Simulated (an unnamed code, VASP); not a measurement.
# TaN: VASP beside the unnamed code

The input INCAR:

```
ALGO     = Normal         # electronic algorithm
EDIFF    = 1E-7           # SCF threshold, eV
ENCUT    = 520            # plane-wave cutoff, eV
GGA      = PS             # functional
ISIF     = 2              # what is computed and relaxed
ISMEAR   = 0              # smearing method
LASPH    = T              # aspherical terms in the spheres
LCHARG   = T              # write CHGCAR
LELF     = T              # ELF
LREAL    = F              # projectors in reciprocal space
LVHAR    = T            
LWAVE    = F              # write WAVECAR
NBANDS   = 15             # bands
NELM     = 100            # most SCF steps
PREC     = Accurate       # precision mode
SIGMA    = 0.15           # smearing width, eV
```

Contents of KPOINTS:

```
k-points
0
Gamma
  18 18 18
```

Contents of POSCAR:

```
TaN
1.0
    0.0000000000      2.3969000000      2.1790000000
    1.9611000000      0.0000000000      2.1790000000
    1.9611000000      2.3969000000      0.0000000000
Ta N
1 1
Direct
    0.5000000000      0.5000000000      0.5000000000
    0.0000000000      0.0000000000      0.0000000000
```

Input for the unnamed code:

```yaml
crystal:
  lattice:
    - [0.0, 2.3969, 2.179]
    - [1.9611, 0.0, 2.179]
    - [1.9611, 2.3969, 0.0]
  atoms:
    - { symbol: Ta, position: [0.5, 0.5, 0.5] }
    - { symbol: "N", position: [0.0, 0.0, 0.0] }
basis:
  ecutwfc: 420
kpoints:
  mp_grid: { grid: [18, 18, 18] }
hamiltonian:
  xc: pbesol
scf:
  occupations: { method: gaussian, width: 0.15 }
output:
  forces: true
  stress: true
  eigenvalues: true
```

Change from the starting cell: strain -0.1000 x Voigt [1, -1, 0, 0, 0, 0], atoms carried along.

Alike in both runs: task single point; functional PBEsol; k mesh 18 × 18 × 18; occupations gaussian, width 0.15 eV; no spin polarisation.

```csv
,VASP,unnamed code
version,VASP 6.6.1,unnamed code
potentials or method,"VASP PAW PBE potentials, release 64 (Ta_pv, N)","scalar-relativistic, plane waves, PAW"
plane-wave cutoff (eV),520,420
valence electrons in the cell,16,18
```

VASP gave:

| Quantity | Value |
| --- | --- |
| gap on the k mesh at the Fermi level (eV) | none |
| pressure (GPa) | 37.9 |
| traceless stress, the component that is largest in VASP (GPa) | 82.22 |

Question: Estimate the unnamed code's values.

Answer: gap on the k mesh at the Fermi level (eV): none; pressure (GPa): 36.4; traceless stress, the component that is largest in VASP (GPa): 81.05.

VASP's potentials were made for PBE, not for PBEsol. A gap of «none» marks a metal or a gap that the smearing closes. Both programs put the cell under a high pressure, so it lies far from rest at this level. The functional is the same, so the differences come from potentials, cutoffs and numerics. VASP's potentials hold 16 valence electrons a cell and the unnamed code's 18, so a difference there can come from the potentials and not from the codes.

Spin-orbit coupling is off throughout.

Run times:

|  | VASP | unnamed code |
| --- | --- | --- |
| wall time | not given | 12 s |
| run on | 1 core | 1 thread |
| processor | Intel Xeon Platinum 8488C (Sapphire Rapids) | Intel Xeon Platinum 8488C (Sapphire Rapids) |
| launch command | `mpirun -np 1 vasp_std > vasp.out` | `dft run input.yaml --threads 1 --pin off --max-ram 2560MiB --backend cpu --events-out ev --progress --plain --runs-dir out` |

Each time is that of a single run on a host shared with other jobs, which can slow it. A time includes anything else that the run computed. The unnamed code was a development build. These times show the scale of the cost.
